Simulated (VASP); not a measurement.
Here is a VASP 6.6.1 calculation.

Contents of INCAR:

```
SYSTEM = Si2Mo
ALGO = Normal
EDIFF = 1E-6
ENCUT = 520
GGA = PE
ISIF = 2
ISMEAR = 0
LASPH = .True.
LCHARG = .True.
LELF = .True.
LREAL = .False.
LVHAR = .True.
LWAVE = .False.
NBANDS = 18
NELM = 60
PREC = Accurate
SIGMA = 0.15
```

Contents of KPOINTS:

```
k-points
0
Gamma
  18 18 18
  0 0 0
```

POSCAR

```
Si2Mo
1.0
   -1.6084858705      1.6084858705      3.9366136217
    1.6084858705     -1.6084858705      3.9366136217
    1.6084858705      1.6084858705     -3.9366136217
Si Mo
2 1
Direct
    0.3350971189      0.2814130912     -0.0536840277
    0.6649028811      0.6852014741      0.0202985930
    0.0000000000      0.0097720681      0.0097720681
```

Potentials or basis: VASP PAW PBE potentials, release 64 (Si, Mo_sv).

Run with:

```console
$ cat potpaw_PBE.64/Si/POTCAR potpaw_PBE.64/Mo_sv/POTCAR > POTCAR
$ mpirun -np 1 vasp_std > vasp.out
```

Predict the band gap on the k mesh.

zero (bands 11 and 12 overlap by 0.80 eV).

Predict the pressure.

2.4 GPa.

Stress tensor (GPa, compression positive):
```
 1.50  0.00 -1.52
 0.00  3.77  0.00
-1.52  0.00  2.02
```

Caveat: the cell differs from its parent crystal (atoms displaced along several vibrational modes); forces of over 1 eV/Å act on the atoms, so gaps and moduli don't describe the material at rest.

The PBE single point behind this (3 atoms in its input) took 38 min on one MPI rank of Intel Xeon 8259CL. The host was shared with other jobs, which can slow a run.
